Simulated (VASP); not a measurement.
# Si4Sn (R-3m) in VASP: notebook, part 2 of 2

VASP 6.6.1.

## Step 3: Single point, PBE

This run uses another cell than the first one, of 20.13 Å³/atom.

INCAR

```
PREC = Accurate
ENCUT = 500
EDIFF = 1E-6
ISMEAR = 0
SIGMA = 0.2
LREAL = F
LASPH = T
NELM = 120
ALGO = Normal
ISIF = 2
LWAVE = F
LCHARG = F
GGA = PE
NBANDS = 23
GGA_COMPAT = F
```

KPOINTS

```
regular mesh
0
Gamma
  4 4 4
```

POSCAR

```
Si4Sn
1.0
    2.8795095111      1.6624855928      3.5034343264
   -2.8795095111      1.6624855928      3.5034343264
    0.0000000000     -3.3249711813      3.5034343284
Si Sn
4 1
Direct
    0.0000000000      0.0000000000      0.5000000000
    0.5000000000      0.0000000000      0.0000000000
    0.0000000000      0.5000000000      0.0000000000
    0.0000000000      0.0000000000      0.0000000000
    0.5000000000      0.5000000000      0.5000000000
```

Potentials or basis: VASP PAW PBE potentials, release 64 (Si, Sn_d).

Command:

```sh
cat potpaw_PBE.64/Si/POTCAR potpaw_PBE.64/Sn_d/POTCAR > POTCAR
mpirun -np 1 vasp_std > vasp.out
```

OUTCAR:

```text
PREC = Accurate
   ENCUT = 500
   EDIFF = 1E-6
   ISMEAR = 0
   LREAL = F
   LASPH = T
   NELM = 120
   ISIF = 2
   GGA = PE

 ion  position               nearest neighbor table
   1  0.000  0.000  0.500-   4 2.42   4 2.42   3 2.88   2 2.88   3 2.88   2 2.88   5 2.88   5 2.88

   2  0.500  0.000  0.000-   4 2.42   4 2.42   5 2.88   5 2.88   1 2.88   1 2.88   3 2.88   3 2.88

   3  0.000  0.500  0.000-   4 2.42   4 2.42   5 2.88   1 2.88   1 2.88   5 2.88   2 2.88   2 2.88

   4  0.000  0.000  0.000-   1 2.42   1 2.42   3 2.42   2 2.42   3 2.42   2 2.42
   5  0.500  0.500  0.500-   2 2.88   3 2.88   2 2.88   3 2.88   1 2.88   1 2.88

  LATTYP: Found a trigonal (rhomboedric) cell.
 ALAT       =     4.8300606052
 COS(alpha) =     0.2891763479

  Lattice vectors:

 A1 = (   2.8795095111,   1.6624855928,   3.5034343264)
 A2 = (  -2.8795095111,   1.6624855928,   3.5034343264)
 A3 = (   0.0000000000,  -3.3249711813,   3.5034343284)

Analysis of symmetry for initial positions (statically):
=====================================================================
[... 165 lines left out ...]

 E-fermi :   7.2713     XC(G=0): -10.0704

 val. band max:        7.2513327403   @ k =  -0.2500   0.5000   0.2500
 cond. band min:       7.3333244908   @ k =  -0.2500   0.5000   0.2500
 fundamental gap:      0.0819917505
 Fermi energy:         7.2713320944

 k-point     1 :       0.0000    0.0000    0.0000
  band No.  band energies     occupation
      1     -14.4692      2.00000
      2     -14.4252      2.00000
      3     -14.4252      2.00000
      4     -14.3767      2.00000
      5     -14.3767      2.00000
      6      -5.4675      2.00000
[... 327 lines left out ...]
     22      12.5613      0.00000
     23      15.6254      0.00000

------------------------ aborting loop because EDIFF is reached ----------------------------------------

  FORCE on cell =-STRESS in cart. coord.  units (eV):
  Direction    XX          YY          ZZ          XY          YZ          ZX
  --------------------------------------------------------------------------------------
  -------------------------------------------------------------------------------------
  Total        0.4564268      0.4564268      0.0901404     -0.0000000     -0.0000000      0.0000000
  in kB        7.2670817      7.2670817      1.4351864     -0.0000000     -0.0000000      0.0000000
  external PRESSURE =       5.3231166 kB  Pullay stress =       0.0000000 kB

 VOLUME and BASIS-vectors are now :
 -----------------------------------------------------------------------------
  energy-cutoff  :      500.00
  volume of cell :      100.63
      direct lattice vectors                 reciprocal lattice vectors
     2.879509511  1.662485593  3.503434326     0.173640684  0.100251495  0.095144736
    -2.879509511  1.662485593  3.503434326    -0.173640684  0.100251495  0.095144736
     0.000000000 -3.324971181  3.503434328     0.000000000 -0.200502991  0.095144736

 POSITION                                       TOTAL-FORCE (eV/Angst)
 -----------------------------------------------------------------------------------
      0.00000     -1.66249      1.75172        -0.000000      0.000000     -0.000000
      1.43975      0.83124      1.75172        -0.000000     -0.000000     -0.000000
     -1.43975      0.83124      1.75172         0.000000      0.000000     -0.000000
      0.00000      0.00000      0.00000         0.000000     -0.000000     -0.000000
      0.00000      0.00000      5.25515        -0.000000     -0.000000      0.000000
 -----------------------------------------------------------------------------------
    total drift:                               -0.000000     -0.000000      0.000000

  FREE ENERGIE OF THE ION-ELECTRON SYSTEM (eV)
  ---------------------------------------------------
  free  energy   TOTEN  =       -22.8230416347 eV

  energy  without entropy=      -22.7954210687  energy(sigma->0) =      -22.80923135
```

OSZICAR:

```text
N       E                     dE             d eps       ncg     rms          rms(c)
DAV:   1     0.180080789444E+03    0.18008E+03   -0.12877E+04   605   0.129E+03
DAV:   2    -0.357428108247E+01   -0.18366E+03   -0.17323E+03   619   0.356E+02
DAV:   3    -0.227921832115E+02   -0.19218E+02   -0.18427E+02   760   0.968E+01
DAV:   4    -0.234382222662E+02   -0.64604E+00   -0.64318E+00   745   0.180E+01
DAV:   5    -0.234571876710E+02   -0.18965E-01   -0.18964E-01   807   0.339E+00    0.601E+00
DAV:   6    -0.228820633453E+02    0.57512E+00   -0.91913E-01   770   0.656E+00    0.333E+00
DAV:   7    -0.228288143172E+02    0.53249E-01   -0.40387E-01   746   0.280E+00    0.108E+00
DAV:   8    -0.228238191459E+02    0.49952E-02   -0.64073E-02   703   0.164E+00    0.423E-01
DAV:   9    -0.228230863169E+02    0.73283E-03   -0.70519E-03   772   0.600E-01    0.147E-01
DAV:  10    -0.228230353677E+02    0.50949E-04   -0.97774E-04   740   0.170E-01    0.777E-02
DAV:  11    -0.228230429973E+02   -0.76296E-05   -0.17060E-04   801   0.911E-02    0.170E-02
DAV:  12    -0.228230419378E+02    0.10595E-05   -0.25821E-05   711   0.240E-02    0.163E-02
DAV:  13    -0.228230416347E+02    0.30307E-06   -0.16620E-06   533   0.989E-03
   1 F= -.22823042E+02 E0= -.22809231E+02  d E =-.276206E-01
```

stdout:

```text
POSCAR found type information on POSCAR SiSn
 POSCAR found :  2 types and       5 ions
 scaLAPACK will be used
 LDA part: xc-table for (Slater+PW92), standard interpolation
 POSCAR, INCAR and KPOINTS ok, starting setup
 FFT: planning ... GRIDC
 FFT: planning ... GRID_SOFT
 FFT: planning ... GRID
 WAVECAR not read
 entering main loop
```

Run time: 33 s. Hardware: 1 thread of Intel Xeon (Emerald Rapids), shared host; peak memory 0.2 GiB.

What came out:

* Free energy: -22.8230 eV
* Pressure: 0.5 GPa
* Band gap on the k mesh: zero (bands 15 and 16 overlap by 2.24 eV)

Caveat: spin-orbit coupling is left out, which moves the levels of the heavy elements.

## Step 4: Relaxation of cell and atoms, PBE

This run uses another cell than the first one, of 19.79 Å³/atom.

INCAR

```
SYSTEM = Si4Sn
PREC = Accurate
ENCUT = 500
EDIFF = 1E-7
ISMEAR = 0
SIGMA = 0.2
LREAL = .False.
LASPH = .True.
NELM = 120
ALGO = Normal
ISIF = 3
LWAVE = .False.
LCHARG = .False.
GGA = PE
IBRION = 2
NSW = 36
EDIFFG = -0.08
GGA_COMPAT = .False.
NELMIN = 4
```

KPOINTS

```
Automatic mesh
0
Gamma
  4 4 4
  0 0 0
```

Edit POSCAR of step 3 so:

```diff
@@ -2,5 +2,5 @@
 1.0
-    2.8795095111      1.6624855928      3.5034343264
-   -2.8795095111      1.6624855928      3.5034343264
-    0.0000000000     -3.3249711813      3.5034343284
+    2.6294059900      1.5180882600      4.1308101900
+   -2.6294059900      1.5180882600      4.1308101900
+    0.0000000000     -3.0361765100      4.1308101900
 Si Sn
```

Command:

```sh
cat potpaw_PBE.64/Si/POTCAR potpaw_PBE.64/Sn_d/POTCAR > POTCAR
mpirun -np 1 vasp_std > vasp.out
```

It took 4.4 min on 1 thread of Intel Xeon 8481C, shared host; peak memory 0.25 GiB.

The run converged. Its results:

```
Free energy                           : -22.8251 eV
Relaxed volume                        : 20.28 Å³/atom
Relaxed cell                          : a = 4.832 Å, b = 4.832 Å, c = 4.832 Å, α = 73.72°, β = 73.72°, γ = 73.72°
Space group after relaxing (to 0.1 Å) : R-3m (No. 166)
Energy gained by relaxing             : 219.0 meV/atom
Ionic steps                           : 8
Pressure after relaxing               : 0.0 GPa
Band gap on the k mesh                : zero (bands 15 and 16 overlap by 2.16 eV)
```

The path:
```
step  energy change (eV)  largest force (eV/Å)  pressure (GPa)  volume (Å³)
   1              0.0000                0.0000            8.25        98.93
   2             -0.7075                0.0000           -4.12       113.69
   3             -0.7148                0.0000           -3.01       111.79
   4             -0.9209                0.0000           -2.00       106.99
   5             -0.8754                0.0000            7.74        92.33
   6             -1.0773                0.0000            0.83       100.55
   7             -1.0793                0.0000            1.38        99.69
   8             -1.0952                0.0000           -0.04       101.40
```

Final structure:
```
Si Sn
1.0
     2.89818    1.67326    3.48492
    -2.89818    1.67326    3.48492
     0.00000   -3.34653    3.48492
Si Sn
4 1
Direct
  0.00000 0.00000 0.50000
  0.50000 0.00000 0.00000
  0.00000 0.50000 0.00000
  0.00000 0.00000 0.00000
  0.50000 0.50000 0.50000
```

Levels at points of the mesh, in eV from the Fermi level:
| k point | band 11 | band 12 | band 13 | band 14 | band 15 | band 16 | band 17 | band 18 | band 19 |
| --- | --- | --- | --- | --- | --- | --- | --- | --- | --- |
| (0.00, 0.00, 0.00) | -5.13 | -5.13 | -1.67 | -1.67 | -1.65 | -1.13 | 1.32 | 2.76 | 2.76 |
| (0.50, 0.00, 0.00) | -3.85 | -3.55 | -1.73 | -0.94 | -0.84 | -0.22 | -0.14 | 1.76 | 2.21 |
| (0.50, 0.50, 0.00) | -4.53 | -1.26 | -1.17 | -0.84 | -0.33 | 0.63 | 1.20 | 1.26 | 2.99 |
| (0.50, 0.50, 0.50) | -4.83 | -4.76 | -4.76 | 0.92 | 0.92 | 1.83 | 1.98 | 2.57 | 2.57 |

Caveat: the k points lie up to 0.35 Å⁻¹ apart in the final cell, too coarse for converged energies and pressures of a metal; spin-orbit coupling is left out, which moves the levels of the heavy elements.

## Step 5: Summary

| task | cell | gap on the mesh (eV) | pressure (GPa) |
| --- | --- | --- | --- |
| single point | a = 5.586 Å, angles 56.4°, 5 atoms, atomic positions A | none | 0.1 |
| single point | a = 4.830 Å, angles 73.2°, 5 atoms, atomic positions B | none | 0.5 |
| relaxation of cell and atoms | relaxed from a = 5.127 Å, angles 61.7°, 5 atoms, atomic positions B | none | 0.0 |

Alike in all rows: level PBE; potentials or basis VASP PAW PBE potentials, release 64 (Si, Sn_d); no spin polarisation; k mesh 4 × 4 × 4; cutoff (eV) 500; smearing gaussian 0.2 eV.

Caveats: some runs use coarse meshes; spin-orbit coupling is left out, which moves the levels of the heavy elements.

Total energies depend on the potentials used, so only differences within one code and one set of settings carry meaning.

The gap in the log of VASP goes by the Fermi energy; the results here count the filled bands.